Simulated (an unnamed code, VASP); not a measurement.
## Two plane-wave programs on ScAl19

```xyz
20
Lattice="5.7146 0.0000 0.0000 -2.8573 4.9490 0.0000 0.0000 0.0000 21.3318" Properties=species:S:1:pos:R:3 pbc="T T T"
Al    0.0000    0.0000    5.8940
Al   -1.4429    2.4662    5.8689
Al    0.0000    4.9654    5.8689
Al    1.4429    2.4662    5.8689
Al    1.4336    0.8277    8.2408
Al    0.0000    3.2993    8.2639
Al    4.2809    0.8277    8.2408
Al    2.8573    3.2935    8.2408
Al    1.4286    4.1241   10.6659
Al    0.0000    1.6497   10.6659
Al   -1.4286    4.1241   10.6659
Al   -1.4336    2.4716   13.0910
Al    0.0000    0.0000   13.0679
Al    1.4336    2.4716   13.0910
Al    2.8573    0.0058   13.0910
Al    0.0000    3.2993   15.4379
Al    1.4429    0.8331   15.4629
Al    2.8573    3.2828   15.4629
Al    4.2716    0.8331   15.4629
Sc    2.8573    1.6497   10.6659
```

Alike in both runs: task single point; functional PBE; dispersion D3(BJ); k mesh 9 × 9 × 1; occupations methfessel-paxton of order 1, width 0.1 eV; no spin polarisation.

```csv
,VASP,unnamed code
version,VASP 6.6.1,unnamed code
potentials or method,"VASP PAW PBE potentials, release 64 (Al, Sc_sv)","scalar-relativistic, plane waves, PAW"
plane-wave cutoff (eV),400,420
valence electrons in the cell,68,68
```

```tsv
	VASP	unnamed code	unnamed code less VASP
gap on the k mesh at the Fermi level (eV)	none	none	-
rms of the force components (eV/Å)	0.035	0.036	+0.0002
```

A gap of «none» marks a metal or a gap that the smearing closes. The unnamed code's warnings: vacuum density over bound, xc potential rough in thin density.

How long it took:

|  | VASP | unnamed code |
| --- | --- | --- |
| wall time | not given | 14 s |
| run on | 1 core | 4 threads |
| processor | Intel Xeon Platinum 8259CL (Skylake/Cascade Lake) | Intel Xeon Platinum 8259CL (Skylake/Cascade Lake) |
| launch command | `mpirun -np 1 vasp_std > vasp.out` | `dft run input.yaml --threads 4 --pin off --max-ram 12288MiB --backend cpu --events-out ev --progress --plain --runs-dir out` |

Each time is that of a single run on a host shared with other jobs, which can slow it. A time includes anything else that the run computed. The unnamed code was a development build. These times show the scale of the cost.
